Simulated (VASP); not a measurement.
# Mn3N (P1) in VASP: single point with PBE

Aim: the single point of Mn3N with PBE.

All numbers are computed with VASP 6.6.1; they aren't measurements. Logs are shortened: lines on timing, memory, paths and dates and some standing lists are left out, and cuts for length are marked.

**1. The cell of the first run**

The typed cell holds 4 atoms: a = 3.937 Å, b = 3.796 Å, c = 3.772 Å, α = 88.07°, β = 90.31°, γ = 88.29°.

**2. Single point, PBE, collinear spin, ferrimagnetic start**

INCAR

```
PREC     = Accurate       # precision mode
ENCUT    = 600            # plane-wave cutoff, eV
EDIFF    = 1E-6           # SCF threshold, eV
ISMEAR   = -1             # smearing method
SIGMA    = 0.15           # smearing width, eV
LREAL    = False          # projectors in reciprocal space
LASPH    = True           # aspherical terms in the spheres
NELM     = 200            # most SCF steps
ALGO     = Normal         # electronic algorithm
ISIF     = 2              # what is computed and relaxed
LWAVE    = False          # write WAVECAR
LCHARG   = True           # write CHGCAR
ISPIN    = 2              # spin polarisation
MAGMOM   = 0 5 -5 5       # initial moments
LORBIT   = 11             # projections on sites
LMAXMIX  = 4              # l up to which the mixer works
GGA      = PE             # functional
LELF     = True           # ELF
LVHAR    = True         
NBANDS   = 34             # bands
GGA_COMPAT= False
```

KPOINTS

```
Automatic mesh
0
Gamma
  2 2 2
  0.5 0.5 0.5
```

POSCAR

```
Mn3N
1.0
    3.9365280000      0.0577370000     -0.0110640000
    0.0577370000      3.7951690000      0.0637710000
   -0.0110640000      0.0637710000      3.7713660000
N Mn
1 3
Direct
    0.2059960000      0.4329920000      0.2682330000
    0.6680760000      0.4339650000      0.2513880000
    0.1807050000      0.9317400000      0.2493170000
    0.1713530000      0.4074500000      0.7626140000
```

Potentials or basis: VASP PAW PBE potentials, release 64 (N, Mn_pv).

The run is started by

```console
cat potpaw_PBE.64/N/POTCAR potpaw_PBE.64/Mn_pv/POTCAR > POTCAR
mpirun -np 1 vasp_std > vasp.out
```

OUTCAR:

```text
PREC = Accurate
   ENCUT = 600
   EDIFF = 1E-6
   ISMEAR = -1
   LREAL = False
   LASPH = True
   NELM = 200
   ISIF = 2
   ISPIN = 2
   LORBIT = 11
   GGA = PE

 ion  position               nearest neighbor table
   1  0.206  0.433  0.268-   2 1.82   4 1.87   3 1.89   3 1.91   4 1.92   2 2.12
   2  0.668  0.434  0.251-   1 1.82   1 2.12   3 2.65   4 2.69   4 2.72   3 2.73   3 2.75   4 2.75
                             4 2.76   3 2.81
   3  0.181  0.932  0.249-   1 1.89   1 1.91   4 2.53   2 2.65   4 2.69   4 2.73   2 2.73   2 2.75
                             4 2.75   2 2.81
   4  0.171  0.407  0.763-   1 1.87   1 1.92   3 2.53   2 2.69   3 2.69   2 2.72   3 2.73   3 2.75
                             2 2.75   2 2.76

  LATTYP: Found a triclinic cell.
 ALAT       =     6.6504608265
 B/A-ratio  =     0.5919840806
 C/A-ratio  =     0.5671669147
 COS(alpha) =     0.0054948538
 COS(beta)  =     0.5512096388
 COS(gamma) =     0.6121232847

  Lattice vectors:

 A1 = (   4.0053290000,   3.7891350000,  -3.7186590000)
 A2 = (   3.9365280000,   0.0577370000,  -0.0110640000)
 A3 = (   0.0110640000,  -0.0637710000,  -3.7713660000)

Analysis of symmetry for initial positions (statically):
=====================================================================
 Subroutine PRICEL returns:
 Original cell was already a primitive cell.

 Routine SETGRP: Setting up the symmetry group for a
 triclinic supercell.

 Subroutine GETGRP returns: Found  1 space group operations
 (whereof  1 operations were pure point group operations)
 out of a pool of  2 trial point group operations.

The static configuration has the point symmetry C_1 .

Analysis of symmetry for dynamics (positions and initial velocities):
=====================================================================
 Subroutine PRICEL returns:
 Original cell was already a primitive cell.

 Routine SETGRP: Setting up the symmetry group for a
 triclinic supercell.

 Subroutine GETGRP returns: Found  1 space group operations
 (whereof  1 operations were pure point group operations)
 out of a pool of  2 trial point group operations.

The dynamic configuration has the point symmetry C_1 .

Analysis of structural, dynamic, and magnetic symmetry:
=====================================================================
 Subroutine PRICEL returns:
 Original cell was already a primitive cell.

 Routine SETGRP: Setting up the symmetry group for a
 triclinic supercell.

 Subroutine GETGRP returns: Found  1 space group operations
 (whereof  1 operations were pure point group operations)
 out of a pool of  2 trial point group operations.

The overall configuration has the point symmetry C_1 .

 Subroutine INISYM returns: Found  1 space group operations
 (whereof  1 operations are pure point group operations),
 and found     1 'primitive' translations

----------------------------------------------------------------------------------------

                                     Primitive cell

  volume of cell :      56.3143

  direct lattice vectors                    reciprocal lattice vectors
     3.936528000  0.057737000 -0.011064000     0.254090139 -0.003879174  0.000811014
     0.057737000  3.795169000  0.063771000    -0.003879174  0.263626988 -0.004469117
    -0.011064000  0.063771000  3.771366000     0.000811014 -0.004469117  0.265233863

  length of vectors
     3.936966938  3.796143838  3.771921348     0.254121043  0.263693401  0.265272752

  position of ions in fractional coordinates (direct lattice)
     0.205996000  0.432992000  0.268233000
     0.668076000  0.433965000  0.251388000
     0.180705000  0.931740000  0.249317000
     0.171353000  0.407450000  0.762614000

  ion indices of the primitive-cell ions
   primitive index   ion index
                 1           1
                 2           2
                 3           3
                 4           4

----------------------------------------------------------------------------------------

 KPOINTS: Automatic mesh

Automatic generation of k-mesh.
 Grid dimensions read from file:
 generate k-points for:    2    2    2

 Generating k-lattice:

  Cartesian coordinates                     Fractional coordinates (reciprocal lattice)
     0.127045069 -0.001939587  0.000405507     0.500000000 -0.000000000  0.000000000
    -0.001939587  0.131813494 -0.002234558     0.000000000  0.500000000 -0.000000000
     0.000405507 -0.002234558  0.132616932     0.000000000  0.000000000  0.500000000

  Length of vectors
     0.127060521  0.131846701  0.132636376

  Shift w.r.t. Gamma in fractional coordinates (k-lattice)
     0.500000000  0.500000000  0.500000000

 Subroutine IBZKPT returns following result:
 ===========================================

 Found      4 irreducible k-points:

 Following reciprocal coordinates:
            Coordinates               Weight
  0.250000  0.250000  0.250000      2.000000
 -0.250000  0.250000  0.250000      2.000000
  0.250000 -0.250000  0.250000      2.000000
 -0.250000 -0.250000  0.250000      2.000000
   k-points           NKPTS =      4   k-points in BZ     NKDIM =      4   number of bands    NBANDS=     34
   number of dos      NEDOS =    301   number of ions     NIONS =      4
   total plane-waves  NPLWV =  28800
   dimension x,y,z NGX =    32 NGY =   30 NGZ =   30
   dimension x,y,z NGXF=    64 NGYF=   60 NGZF=   60
   ions per type =               1   3
   NGX,Y,Z   is equivalent  to a cutoff of  13.51, 13.14, 13.22 a.u.
   NGXF,Y,Z  is equivalent  to a cutoff of  27.03, 26.28, 26.44 a.u.
 SYSTEM =  unknown system
   PREC   = accura    normal or accurate (medium, high low for compatibility)
   ISTART =      0    job   : 0-new  1-cont  2-samecut
   ICHARG =      2    charge: 1-file 2-atom 10-const
   ISPIN  =      2    spin polarized calculation?
   LNONCOLLINEAR =      F non collinear calculations
   LSORBIT =      F    spin-orbit coupling
   LASPH  =      T    aspherical Exc in radial PAW
   ENCUT  =  600.0 eV  44.10 Ry    6.64 a.u.   7.86  7.58  7.53*2*pi/ulx,y,z
   NELM   =    200;   NELMIN=  2; NELMDL= -5     # of ELM steps
   EDIFF  = 0.1E-05   stopping-criterion for ELM
   LREAL  =      F    real-space projection
   EDIFFG = 0.1E-04   stopping-criterion for IOM
   NSW    =      0    number of steps for IOM
   IBRION =     -1    ionic relax: 0-MD 1-quasi-New 2-CG
   NFREE  =      0    steps in history (QN), initial steepest desc. (CG)
   ISIF   =      2    stress and relaxation
   ISYM   =      2    0-nonsym 1-usesym 2-fastsym
   POTIM  = 0.5000    time-step for ionic-motion
   TEBEG  =    0.0;   TEEND  =   0.0 temperature during run
   PSTRESS=    0.0 pullay stress
   NELECT =      44.0000    total number of electrons
   NUPDOWN=      -1.0000    fix difference up-down
   EMIN   =  10.00;   EMAX   =-10.00  energy-range for DOS
   EFERMI =   0.00;   METHOD = LEGACY
   ISMEAR =    -1;   SIGMA  =   0.15  broadening in eV -4-tet -1-fermi 0-gaus
   EFERMI_NEDOS =   21; number of points for ismear=-14 and -15
   IALGO  =     38    algorithm
   IMIX   =      4    mixing-type and parameters
     AMIX     =   0.40;   BMIX     =  1.00
     AMIX_MAG =   1.60;   BMIX_MAG =  1.00
  volume/ion in A,a.u.               =      14.08        95.01
  Fermi-wavevector in a.u.,A,eV,Ry     =   1.507832  2.849389 30.933612  2.273556
  Thomas-Fermi vector in A             =   2.618366
   LORBIT       =     11    0 simple, 1 ext, 2 COOP (PROOUT), +10 PAW based schemes
   GGA     = PE    functional components
   LHFCALC =     F    Hartree Fock is set to
   AEXX    =    0.0000 exact exchange contribution
   IVDW    =     0    specifies the selected vdW correction
   LEPSILON=     F    determine dielectric tensor
   LRPA    =     F    only Hartree local field effects (RPA)
 spin polarized calculation
  energy-cutoff  :      600.00
  volume of cell :       56.31
 maximum number of plane-waves:      1886
   NGX = 15   NGY = 15   NGZ = 15

 number of electron      44.0000021 magnetization       1.1575434

 Free energy of the ion-electron system (eV)
  ---------------------------------------------------
  ext. energy  EPLUGINS =         0.00000000
  ---------------------------------------------------
  free energy    TOTEN  =       -34.86890822 eV

  energy without entropy =      -34.50982802  energy(sigma->0) =      -34.68936812

 E-fermi :   6.1015     XC(G=0): -11.3277

 val. band max:        6.0909391287   @ k =  -0.2500  -0.2500   0.2500
 cond. band min:       6.1240210442   @ k =  -0.2500  -0.2500   0.2500
 fundamental gap:      0.0330819155
 Fermi energy:         6.1015377406

 spin component 1

 k-point     1 :       0.2500    0.2500    0.2500
  band No.  band energies     occupation
      1     -43.2040      1.00000
      2     -43.1646      1.00000
      3     -43.1180      1.00000
      4     -42.6993      1.00000
      5     -42.6870      1.00000
      6     -42.6439      1.00000
[... 26 lines left out ...]
     33      15.0961      0.00000
     34      15.8907      0.00000

 k-point     2 :      -0.2500    0.2500    0.2500
  band No.  band energies     occupation
      1     -43.2035      1.00000
      2     -43.1676      1.00000
      3     -43.1152      1.00000
      4     -42.6996      1.00000
      5     -42.6826      1.00000
      6     -42.6468      1.00000
[... 26 lines left out ...]
     33      15.0607      0.00000
     34      15.8605      0.00000

 k-point     3 :       0.2500   -0.2500    0.2500
  band No.  band energies     occupation
      1     -43.2041      1.00000
      2     -43.1644      1.00000
      3     -43.1164      1.00000
      4     -42.7015      1.00000
      5     -42.6821      1.00000
      6     -42.6434      1.00000
[... 26 lines left out ...]
     33      15.2745      0.00000
     34      15.4740      0.00000

 k-point     4 :      -0.2500   -0.2500    0.2500
  band No.  band energies     occupation
      1     -43.2037      1.00000
      2     -43.1674      1.00000
      3     -43.1167      1.00000
      4     -42.7015      1.00000
      5     -42.6772      1.00000
      6     -42.6467      1.00000
[... 26 lines left out ...]
     33      15.1765      0.00000
     34      15.7848      0.00000
 Fermi energy:         6.1015377406

 spin component 2

 k-point     1 :       0.2500    0.2500    0.2500
  band No.  band energies     occupation
      1     -43.7649      1.00000
      2     -43.7297      1.00000
      3     -43.5269      1.00000
      4     -41.3012      1.00000
      5     -40.9399      1.00000
      6     -40.7549      1.00000
[... 26 lines left out ...]
     33      15.5517      0.00000
     34      15.7256      0.00000

 k-point     2 :      -0.2500    0.2500    0.2500
  band No.  band energies     occupation
      1     -43.7648      1.00000
      2     -43.7295      1.00000
      3     -43.5259      1.00000
      4     -41.3016      1.00000
      5     -40.9415      1.00000
      6     -40.7554      1.00000
[... 26 lines left out ...]
     33      15.2012      0.00000
     34      15.9429      0.00000

 k-point     3 :       0.2500   -0.2500    0.2500
  band No.  band energies     occupation
      1     -43.7641      1.00000
      2     -43.7292      1.00000
      3     -43.5243      1.00000
      4     -41.3037      1.00000
      5     -40.9406      1.00000
      6     -40.7549      1.00000
[... 26 lines left out ...]
     33      15.0783      0.00000
     34      15.8376      0.00000

 k-point     4 :      -0.2500   -0.2500    0.2500
  band No.  band energies     occupation
      1     -43.7641      1.00000
      2     -43.7295      1.00000
      3     -43.5253      1.00000
      4     -41.3037      1.00000
      5     -40.9405      1.00000
      6     -40.7554      1.00000
[... 26 lines left out ...]
     33      15.2474      0.00000
     34      15.8951      0.00000

------------------------ aborting loop because EDIFF is reached ----------------------------------------

  FORCE on cell =-STRESS in cart. coord.  units (eV):
  Direction    XX          YY          ZZ          XY          YZ          ZX
  --------------------------------------------------------------------------------------
  -------------------------------------------------------------------------------------
  Total       -2.5917566     -0.2818659     -2.2719312      0.0545447     -0.0942670     -0.1109526
  in kB      -73.7371270     -8.0192654    -64.6378916      1.5518325     -2.6819557     -3.1566726
  external PRESSURE =     -48.7980946 kB  Pullay stress =       0.0000000 kB

 VOLUME and BASIS-vectors are now :
 -----------------------------------------------------------------------------
  energy-cutoff  :      600.00
  volume of cell :       56.31
      direct lattice vectors                 reciprocal lattice vectors
     3.936528000  0.057737000 -0.011064000     0.254090139 -0.003879174  0.000811014
     0.057737000  3.795169000  0.063771000    -0.003879174  0.263626988 -0.004469117
    -0.011064000  0.063771000  3.771366000     0.000811014 -0.004469117  0.265233863

 POSITION                                       TOTAL-FORCE (eV/Angst)
 -----------------------------------------------------------------------------------
      0.83294      1.67228      1.03694        -1.869240     -0.177395     -0.231182
      2.65217      1.70157      0.96836         2.249227     -0.085874      0.025317
      0.76239      3.56244      0.99768        -0.218812     -0.050221      0.026283
      0.68962      1.60487      2.90018        -0.161174      0.313490      0.179583
 -----------------------------------------------------------------------------------
    total drift:                               -0.000532      0.000092      0.001077

  FREE ENERGIE OF THE ION-ELECTRON SYSTEM (eV)
  ---------------------------------------------------
  free  energy   TOTEN  =       -34.8689082164 eV

  energy  without entropy=      -34.5098280220  energy(sigma->0) =      -34.68936812

 total charge

# of ion       s       p       d       tot
------------------------------------------
    1        1.257   2.542   0.000   3.799
    2        0.314   6.260   5.121  11.695
    3        0.337   6.305   5.078  11.720
    4        0.331   6.289   5.174  11.795
--------------------------------------------------
tot          2.240  21.396  15.374  39.009

 magnetization (x)

# of ion       s       p       d       tot
------------------------------------------
    1       -0.001  -0.021   0.000  -0.022
    2        0.025   0.006   2.389   2.420
    3       -0.040  -0.028  -2.872  -2.940
    4        0.015   0.003   1.684   1.702
--------------------------------------------------
tot         -0.002  -0.040   1.201   1.160
```

It took 53 s on 1 thread of Intel Xeon 8481C, shared host; peak memory 0.19 GiB.

What came out:

- Free energy: -34.8689 eV
- Pressure: -4.9 GPa
- Largest force: 2.251 eV/Å
- Net moment: 1.16 μB per cell
- Site moments: N -0.02; Mn +2.42, -2.94, +1.70 μB
- Valence electrons inside the program's atomic spheres: N 3.80; Mn 11.70, 11.72, 11.79

Forces in eV/Å, atoms in the order of the input:
```
N   -1.869 -0.177 -0.231
Mn   2.249 -0.086  0.025
Mn  -0.219 -0.050  0.026
Mn  -0.161  0.313  0.180
```

Stress tensor (GPa, compression positive):
```
-7.37  0.16 -0.32
 0.16 -0.80 -0.27
-0.32 -0.27 -6.46
```

Caveat: the k points lie up to 0.83 Å⁻¹ apart, too coarse for converged energies, forces and pressures; forces of over 1 eV/Å act on the atoms, so gaps and moduli don't describe the material at rest. With open d or f shells a metallic result of PBE can be an artefact of self-interaction; +U or a hybrid may open a gap.
